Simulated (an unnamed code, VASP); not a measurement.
Two plane-wave programs on Li2Bi

```xyz
3
Lattice="3.4608 0.0000 0.0000 -1.7304 2.9972 0.0000 0.0000 0.0000 7.4407" Properties=species:S:1:pos:R:3 pbc="T T T"
Li    0.0000    1.9981    2.5477
Li    1.7304    0.9991    4.8930
Bi    0.0000    0.0000    0.0000
```

Alike in both runs: task single point; functional PBE; k mesh 6 × 6 × 4; occupations gaussian, width 0.1 eV; no spin polarisation.

```csv
,VASP,unnamed code
version,VASP 6.6.1,unnamed code
potentials or method,"VASP PAW PBE potentials, release 64 (Li_sv, Bi_d)","scalar-relativistic, plane waves, PAW"
plane-wave cutoff (eV),520,420
valence electrons in the cell,21,21
```

```csv
,VASP,unnamed code,unnamed code less VASP
gap on the k mesh at the Fermi level (eV),none,none,-
rms of the force components (eV/Å),0.230,0.230,-0.0008
```

Atom by atom the forces differ by 0.001 eV/Å (rms over components). A gap of «none» marks a metal or a gap that the smearing closes.

Spin-orbit coupling is off throughout. Noted on VASP's run: the cutoff is under 1.25 times that of the potentials, so the pressure is a little rough.

Run times:

- unnamed code: 0.86 s of wall time on 1 thread of an AMD EPYC 9R45 (Zen 5), started by `dft run input.yaml --threads 1 --pin off --max-ram 2048MiB --backend cpu --events-out ev --progress --plain --runs-dir out`.

Each run was timed once on a shared host, so it is rough. A time includes anything else that the run computed. The unnamed code was a development build. These times show the scale of the cost.
